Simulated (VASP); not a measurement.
# Mg (I4/mmm) in VASP: notebook, part 2 of 2

VASP 6.6.1.

## (3) Electric field gradients, LDA (equal xx and yy strain of +3 %)

Input file INCAR:

```
ALGO     = Normal         # electronic algorithm
EDIFF    = 1E-8           # SCF threshold, eV
ENCUT    = 520            # plane-wave cutoff, eV
GGA_COMPAT= False        
ISIF     = 2              # what is computed and relaxed
ISMEAR   = -1             # smearing method
LASPH    = True           # aspherical terms in the spheres
LCHARG   = False          # write CHGCAR
LEFG     = True         
LREAL    = False          # projectors in reciprocal space
LWAVE    = False          # write WAVECAR
NBANDS   = 7              # bands
NELM     = 120            # most SCF steps
PREC     = Accurate       # precision mode
SIGMA    = 0.03           # smearing width, eV
```

Input file KPOINTS:

```
k-points
0
Gamma
  16 16 16
```

Input file POSCAR:

```
Mg
1.0
    0.0000000000      2.3115836800      2.2442560000
    2.3115836800      0.0000000000      2.2442560000
    2.3115836800      2.3115836800      0.0000000000
Mg
1
Direct
    0.0000000000      0.0000000000      0.0000000000
```

Potentials or basis: VASP PAW LDA potentials, release 64 (Mg).

Command:

```sh
cat potpaw_LDA.64/Mg/POTCAR > POTCAR
mpirun -np 1 vasp_std > vasp.out
```

OUTCAR:

```text
EDIFF = 1E-8
   ENCUT = 520
   ISIF = 2
   ISMEAR = -1
   LASPH = True
   LREAL = False
   NELM = 120
   PREC = Accurate

 ion  position               nearest neighbor table
   1  0.000  0.000  0.000-

  LATTYP: Found a body centered tetragonal cell.
 ALAT       =     3.2690729908
 C/A-ratio  =     1.3730228761

  Lattice vectors:

 A1 = (   0.0000000000,  -2.3115836800,  -2.2442560000)
 A2 = (   0.0000000000,   2.3115836800,  -2.2442560000)
 A3 = (   2.3115836800,   0.0000000000,   2.2442560000)

Analysis of symmetry for initial positions (statically):
=====================================================================
 Subroutine PRICEL returns:
 Original cell was already a primitive cell.

 Routine SETGRP: Setting up the symmetry group for a
 body centered tetragonal supercell.

 Subroutine GETGRP returns: Found 16 space group operations
 (whereof 16 operations were pure point group operations)
 out of a pool of 16 trial point group operations.

The static configuration has the point symmetry D_4h.

Analysis of symmetry for dynamics (positions and initial velocities):
=====================================================================
 Subroutine PRICEL returns:
 Original cell was already a primitive cell.

 Routine SETGRP: Setting up the symmetry group for a
 body centered tetragonal supercell.

 Subroutine GETGRP returns: Found 16 space group operations
 (whereof 16 operations were pure point group operations)
 out of a pool of 16 trial point group operations.

The dynamic configuration has the point symmetry D_4h.

 Subroutine INISYM returns: Found 16 space group operations
 (whereof 16 operations are pure point group operations),
 and found     1 'primitive' translations

----------------------------------------------------------------------------------------

                                     Primitive cell

  volume of cell :      23.9840

  direct lattice vectors                    reciprocal lattice vectors
     0.000000000  2.311583680  2.244256000    -0.216301925  0.216301925  0.222790983
     2.311583680  0.000000000  2.244256000     0.216301925 -0.216301925  0.222790983
     2.311583680  2.311583680  0.000000000     0.216301925  0.216301925 -0.222790983

  length of vectors
     3.221816895  3.221816895  3.269072991     0.378429475  0.378429475  0.378429475

  position of ions in fractional coordinates (direct lattice)
     0.000000000  0.000000000  0.000000000

  ion indices of the primitive-cell ions
   primitive index   ion index
                 1           1

----------------------------------------------------------------------------------------

 KPOINTS: k-points

Automatic generation of k-mesh.
 Grid dimensions read from file:
 generate k-points for:   16   16   16

 Generating k-lattice:

  Cartesian coordinates                     Fractional coordinates (reciprocal lattice)
    -0.013518870  0.013518870  0.013924436     0.062500000  0.000000000  0.000000000
     0.013518870 -0.013518870  0.013924436     0.000000000  0.062500000  0.000000000
     0.013518870  0.013518870 -0.013924436     0.000000000  0.000000000  0.062500000
[... 65 lines left out ...]
   POTIM  = 0.5000    time-step for ionic-motion
   TEBEG  =    0.0;   TEEND  =   0.0 temperature during run
   PSTRESS=    0.0 pullay stress
   NELECT =       2.0000    total number of electrons
   NUPDOWN=      -1.0000    fix difference up-down
   EMIN   =  10.00;   EMAX   =-10.00  energy-range for DOS
   EFERMI =   0.00;   METHOD = LEGACY
   ISMEAR =    -1;   SIGMA  =   0.03  broadening in eV -4-tet -1-fermi 0-gaus
   EFERMI_NEDOS =   21; number of points for ismear=-14 and -15
   IALGO  =     38    algorithm
   IMIX   =      4    mixing-type and parameters
     AMIX     =   0.40;   BMIX     =  1.00
     AMIX_MAG =   1.60;   BMIX_MAG =  1.00
  volume/ion in A,a.u.               =      23.98       161.85
  Fermi-wavevector in a.u.,A,eV,Ry     =   0.715228  1.351584  6.960068  0.511551
  Thomas-Fermi vector in A             =   1.803333
   LORBIT       =      0    0 simple, 1 ext, 2 COOP (PROOUT), +10 PAW based schemes
   GGA     = CA    functional components
   LHFCALC =     F    Hartree Fock is set to
   AEXX    =    0.0000 exact exchange contribution
   IVDW    =     0    specifies the selected vdW correction
   LEPSILON=     F    determine dielectric tensor
   LRPA    =     F    only Hartree local field effects (RPA)
 non-spin polarized calculation
  energy-cutoff  :      520.00
  volume of cell :       23.98
 maximum number of plane-waves:       662
   NGX = 11   NGY = 11   NGZ = 13

 number of electron       2.0000000 magnetization

 Free energy of the ion-electron system (eV)
  ---------------------------------------------------
  ext. energy  EPLUGINS =         0.00000000
  ---------------------------------------------------
  free energy    TOTEN  =        -1.76823498 eV

  energy without entropy =       -1.76707624  energy(sigma->0) =       -1.76765561

 E-fermi :   2.2312     XC(G=0):  -8.5400

 val. band max:        2.2156704583   @ k =  -0.3125   0.3750   0.3125
 cond. band min:       2.2554321547   @ k =  -0.4375   0.3750   0.0000
 fundamental gap:      0.0397616964
 Fermi energy:         2.2311984574

 k-point     1 :       0.0000    0.0000    0.0000
  band No.  band energies     occupation
      1      -4.4867      2.00000
      2      14.2175      0.00000
      3      14.2175      0.00000
      4      14.4287      0.00000
      5      15.7973      0.00000
      6      15.8676      0.00000
      7      15.8676      0.00000
[... 221 lines left out ...]
 k-point    24 :      -0.0625    0.0625    0.0000
  band No.  band energies     occupation
      1      -4.2667      2.00000
      2      12.0289      0.00000
      3      12.8584      0.00000
      4      14.4312      0.00000
      5      16.0246      0.00000
      6      16.3411      0.00000
      7      16.9843      0.00000

 [... further k-points ...]

------------------------ aborting loop because EDIFF is reached ----------------------------------------

  FORCE on cell =-STRESS in cart. coord.  units (eV):
  Direction    XX          YY          ZZ          XY          YZ          ZX
  --------------------------------------------------------------------------------------
  -------------------------------------------------------------------------------------
  Total       -0.5061300     -0.5061300     -0.5185621      0.0000000     -0.0000000      0.0000000
  in kB      -33.8104572    -33.8104572    -34.6409414      0.0000000     -0.0000000      0.0000000
  external PRESSURE =     -34.0872853 kB  Pullay stress =       0.0000000 kB

 VOLUME and BASIS-vectors are now :
 -----------------------------------------------------------------------------
  energy-cutoff  :      520.00
  volume of cell :       23.98
      direct lattice vectors                 reciprocal lattice vectors
     0.000000000  2.311583680  2.244256000    -0.216301925  0.216301925  0.222790983
     2.311583680  0.000000000  2.244256000     0.216301925 -0.216301925  0.222790983
     2.311583680  2.311583680  0.000000000     0.216301925  0.216301925 -0.222790983

 POSITION                                       TOTAL-FORCE (eV/Angst)
 -----------------------------------------------------------------------------------
      0.00000      0.00000      0.00000        -0.000000     -0.000000      0.000000
 -----------------------------------------------------------------------------------
    total drift:                                0.000000     -0.000000      0.000000

  FREE ENERGIE OF THE ION-ELECTRON SYSTEM (eV)
  ---------------------------------------------------
  free  energy   TOTEN  =        -1.7682349770 eV

  energy  without entropy=       -1.7670762440  energy(sigma->0) =       -1.76765561

 Electric field gradients (V/A^2)
---------------------------------------------------------------------
 ion       V_xx      V_yy      V_zz      V_xy      V_xz      V_yz
---------------------------------------------------------------------
   1      -0.447    -0.447     0.893    -0.000    -0.000    -0.000
---------------------------------------------------------------------

 Electric field gradients after diagonalization (V/A^2)
 (convention: |V_zz| > |V_xx| > |V_yy|)
----------------------------------------------------------------------
 ion       V_xx      V_yy      V_zz     asymmetry (V_yy - V_xx)/ V_zz
----------------------------------------------------------------------
   1      -0.447    -0.447     0.893       0.000
----------------------------------------------------------------------

           NMR quadrupolar parameters

 Cq : quadrupolar parameter    Cq=e*Q*V_zz/h
 eta: asymmetry parameters     (V_yy - V_xx)/ V_zz
 Q  : nuclear electric quadrupole moment in mb (millibarn)
----------------------------------------------------------------------
 ion       Cq(MHz)       eta       Q (mb)
----------------------------------------------------------------------
   1       0.002       0.000       1.000
----------------------------------------------------------------------
```

Wall time 19 s (1 thread of Intel Xeon 8481C, shared host); peak memory 0.17 GiB.

What came out:

```
Free energy                             : -1.7682 eV
Pressure                                : -3.4 GPa
Band gap on the k mesh                  : zero (bands 1 and 2 overlap by 2.70 eV)
Largest electric field gradient by atom : Mg +0.9 V/Å²
```

Electric field gradients, principal values (V/Å²):
```
atom   least  middle  greatest (by size)
1 Mg  -0.447  -0.447               0.893
```

Caveat: the cell differs from its parent crystal (equal xx and yy strain of +3 %); the cell stands under tension; without QUAD_EFG the Cq values of the log hold for a quadrupole moment of 1 mb, not for the nuclei.

The gap in the log of VASP goes by the Fermi energy; the results here count the filled bands.